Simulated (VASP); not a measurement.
A run of VASP 6.6.1 is set up as follows.

INCAR

```
SYSTEM = MnS
ALGO = Normal
EDIFF = 1E-6
ENCUT = 500
GGA = PE
GGA_COMPAT = .FALSE.
ISIF = 2
ISMEAR = -1
LASPH = .TRUE.
LCHARG = .FALSE.
LREAL = .FALSE.
LWAVE = .FALSE.
NBANDS = 27
NELM = 120
PREC = Accurate
SIGMA = 0.1
```

File KPOINTS:

```
k-points
0
G
  9 9 9
  0 0 0
```

Contents of POSCAR:

```
MnS
1.0
    0.0000000000      5.2090000000      5.2090000000
    2.6045000000      0.0000000000      2.6045000000
    2.6045000000      2.6045000000      0.0000000000
Mn S
2 2
Direct
    0.0000000000      0.0000000000      0.0000000000
    0.5000000000      0.0000000000      0.0000000000
    0.2500000000      0.5000000000      0.5000000000
    0.7500000000      0.5000000000      0.5000000000
```

Potentials or basis: VASP PAW PBE potentials, release 64 (Mn_pv, S).

Launch:

```sh
$ cat potpaw_PBE.64/Mn_pv/POTCAR potpaw_PBE.64/S/POTCAR > POTCAR
$ mpirun -np 1 vasp_std > vasp.out
```

Problem. Estimate the pressure.

Solution. -22.8 GPa.

Problem. Estimate the band gap on the k mesh.

Solution. Zero (bands 19 and 20 overlap by 0.34 eV).

Caveat: the cell stands under tension; the run has no spin polarisation; semilocal functionals often make such compounds metallic where correlation or magnetic order opens a gap, which also shifts bond lengths. With open d or f shells a metallic result of PBE can be an artefact of self-interaction; +U or a hybrid may open a gap.

The PBE single point behind this (4 atoms in its input) took 2.2 min (wall time) on one MPI rank of Intel Xeon 8481C. The host was shared with other jobs, which can slow a run.
